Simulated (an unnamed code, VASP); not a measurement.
# Ni in VASP and in the unnamed code

```
Ni
1.0
    -1.38372    1.38372    1.38372
     1.38372   -1.38372    1.38372
     2.76743    2.76743    0.00000
Ni
2
Direct
  0.00000 0.00000 0.00000
  0.50000 0.50000 0.50000
```

Alike in both runs: task single point; functional LDA; k mesh 13 × 13 × 8; occupations fermi-dirac, width 0.05 eV; collinear spin.

```csv
,VASP,unnamed code
version,VASP 6.6.1,unnamed code
potentials or method,"VASP PAW LDA potentials, release 64 (Ni_sv_GW)","PAW with the unnamed code's default frozen-core files, scalar-relativistic"
plane-wave cutoff (eV),690,420
valence electrons in the cell,36,36
```

The unnamed code gave:

- pressure (GPa): -10.5
- traceless stress, the component that is largest in VASP (GPa): -0.18
- net moment per atom (μB): 0.51
- size of the moment on the site where the two differ most (μB): 0.53

Task: What did VASP give for the same quantities?

Result: Pressure (GPa): -11.4; traceless stress, the component that is largest in VASP (GPa): -0.16; net moment per atom (μB): 0.45; size of the moment on the site where the two differ most (μB): 0.46.

LDA's correlation is that of Perdew and Zunger in VASP and of Perdew and Wang (1992) in the unnamed code. Site moments also hang on the region over which each program counts them.

How long it took:

|  | VASP | unnamed code |
| --- | --- | --- |
| wall time | not given | 21 s |
| run on | 1 core | 1 thread |
| processor | AMD EPYC 9R45 (Zen 5) | Intel Xeon 6975P-C (Granite Rapids) |
| launch command | `mpirun -np 1 vasp_std > vasp.out` | `dft run input.yaml --threads 1 --pin off --max-ram 3072MiB --backend cpu --events-out ev --progress --plain --runs-dir out` |

Each run was timed once on a shared host, so it is rough. A run may also have computed things that aren't shown. The unnamed code was a development build.
